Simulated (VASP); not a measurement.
Write the native input for VASP 6.6.1 that does the following.

* Task: single point
* Functional: PBEsol
* Dispersion: D4
* Potentials or basis: VASP PAW PBE potentials, release 64 (Se, S, Mg)
* Cutoff: 600 eV
* k mesh: 2 × 2 × 2, shifted
* Occupations: fermi-dirac, width 0.05 eV
* Spin: collinear spin
* Starting moments: [0.5, 0.5, 0.5, 0.5, 0.5, 0.5, 0.5, 0.5, 0.5, 0.5, 0.5, 0.5, 0.5, 0.5, 0.5, 0.5] μB
* Dipole correction: no
* Further INCAR settings: ALGO = Normal; EDIFF = 1e-06; NBANDS = 50

The structure of Mg8SeS7 lies in POSCAR:

```
Mg8SeS7
1.0
    0.0000000000      5.2141120000      5.2141120000
    5.2141120000      0.0000000000      5.2141120000
    5.2141120000      5.2141120000      0.0000000000
Se S Mg
1 7 8
Direct
    0.7501210000      0.2260580000      0.2540440000
    0.2589090000      0.7268420000      0.7716570000
    0.2364730000      0.7463280000      0.2655900000
    0.7494350000      0.2330580000      0.7564390000
    0.2412130000      0.2573100000      0.7388540000
    0.7551240000      0.7472190000      0.2278400000
    0.2599260000      0.2440290000      0.2610720000
    0.7344110000      0.7433690000      0.7573720000
    0.9823230000      0.0062580000      0.0041640000
    0.4834140000      0.5054300000      0.4977090000
    0.0089080000      0.9923310000      0.5190420000
    0.4712010000      0.5174130000      0.0094240000
    0.9997320000      0.4971890000      0.0233160000
    0.4969200000      0.0048200000      0.5073360000
    0.4839140000      0.0076070000      0.0020310000
    0.0100340000      0.4859090000      0.4862240000
```

The input as run:

INCAR

```
  PREC = Accurate
  ENCUT = 600
  EDIFF = 1E-6
  ISMEAR = -1
  SIGMA = 0.05
  LREAL = F
  LASPH = T
  NELM = 200
  ALGO = Normal
  ISIF = 2
  LWAVE = F
  LCHARG = T
  ISPIN = 2
  MAGMOM = 0.5 0.5 0.5 0.5 0.5 0.5 0.5 0.5 0.5 0.5 0.5 0.5 0.5 0.5 0.5 0.5
  LORBIT = 11
  GGA = PS
  IVDW = 13
  LELF = T
  LVHAR = T
  NBANDS = 50
  GGA_COMPAT = F
```

KPOINTS

```
Automatic mesh
0
Gamma
  2 2 2
  0.5 0.5 0.5
```

Potentials or basis: VASP PAW PBE potentials, release 64 (Se, S, Mg).

Run with:

```bash
$ cat potpaw_PBE.64/Se/POTCAR potpaw_PBE.64/S/POTCAR potpaw_PBE.64/Mg/POTCAR > POTCAR
$ mpirun -np 1 vasp_std > vasp.out
```

It gave:

* Pressure: -0.2 GPa
* Largest force: 1.452 eV/Å
* Band gap on the k mesh: 3.04 eV
* Net moment: 0.00 μB per cell
* Valence electrons inside the program's atomic spheres: Se 4.01; S 3.81, 3.79, 3.78, 3.76 (each value once); Mg 0.33, 0.30, 0.34, 0.32 (each value once)
* Dispersion energy per atom: -0.168 eV

Caveat: the PAW data sets were made with another functional, which shifts forces and pressure a little; a shifted mesh leaves out Γ, where band edges can lie.

Run time: 8.6 min on 1 thread of AMD EPYC 9R45 96-Core Processor (Zen 5) (shared host), peak memory 0.85 GiB.
